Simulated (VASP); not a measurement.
Write the native input for VASP 6.6.1 that does the following.

```
Task                   : single point
Functional             : r2SCAN
Dispersion             : rVV10
Potentials or basis    : VASP PAW PBE potentials, release 64 (Si)
Cutoff                 : 550 eV
k mesh                 : 10 × 10 × 10
Occupations            : gaussian, width 0.02 eV
Spin                   : no spin polarisation
Dipole correction      : no
Further INCAR settings : ALGO = Normal; EDIFF = 1e-06; NBANDS = 11
```

Crystal: Si.

```
Si
1.0
     0.00000    2.71765    2.71765
     2.71765    0.00000    2.71765
     2.71765    2.71765    0.00000
Si
2
Direct
  0.00000 0.00000 0.00000
  0.25000 0.25000 0.25000
```

One way to write it, as run:

POSCAR

```
Si
1.0
    0.0000000000      2.7176467021      2.7176467021
    2.7176467021      0.0000000000      2.7176467021
    2.7176467021      2.7176467021      0.0000000000
Si
2
Direct
    0.0000000000      0.0000000000      0.0000000000
    0.2500000000      0.2500000000      0.2500000000
```

INCAR.step1

```
SYSTEM = Si
PREC     = Accurate       ! precision mode
ENCUT    = 550            ! plane-wave cutoff, eV
ISMEAR   = 0              ! smearing method
SIGMA    = 0.02           ! smearing width, eV
LREAL    = .False.        ! projectors in reciprocal space
LASPH    = .True.         ! aspherical terms in the spheres
NELM     = 120            ! most SCF steps
NBANDS   = 11             ! bands
GGA      = PE             ! functional
ALGO     = Normal         ! electronic algorithm
EDIFF    = 1E-5           ! SCF threshold, eV
LWAVE    = .True.         ! write WAVECAR
LCHARG   = .False.        ! write CHGCAR
GGA_COMPAT= .False.
```

INCAR.step2

```
SYSTEM = Si
PREC     = Accurate       ! precision mode
ENCUT    = 550            ! plane-wave cutoff, eV
EDIFF    = 1E-6           ! SCF threshold, eV
ISMEAR   = 0              ! smearing method
SIGMA    = 0.02           ! smearing width, eV
LREAL    = .False.        ! projectors in reciprocal space
LASPH    = .True.         ! aspherical terms in the spheres
NELM     = 120            ! most SCF steps
ALGO     = Normal         ! electronic algorithm
ISIF     = 2              ! what is computed and relaxed
LWAVE    = .False.        ! write WAVECAR
LCHARG   = .False.        ! write CHGCAR
METAGGA  = R2SCAN         ! meta-GGA
LMIXTAU  = .True.       
LUSE_VDW = .True.       
IVDW_NL  = 2            
BPARAM   = 11.95        
CPARAM   = 0.0093       
NBANDS   = 11             ! bands
ISTART   = 1            
GGA_COMPAT= .False.
```

KPOINTS

```
regular mesh
0
Gamma
  10 10 10
  0 0 0
```

Potentials or basis: VASP PAW PBE potentials, release 64 (Si).

The run is started by

```bash
$ cat potpaw_PBE.64/Si/POTCAR > POTCAR
$ cp INCAR.step1 INCAR
$ mpirun -np 1 vasp_std > vasp.out
$ cp INCAR.step2 INCAR
$ mpirun -np 1 vasp_std > vasp.out
```

It gave:

The pressure is -0.2 GPa and the band gap on the k mesh is 0.75 eV (least direct gap 2.75 eV).

Caveat: the PAW data sets were made with another functional, which shifts forces and pressure a little.

Wall time 2.5 min on 1 thread of Intel Xeon 8481C, on a shared host, peak memory 0.28 GiB.
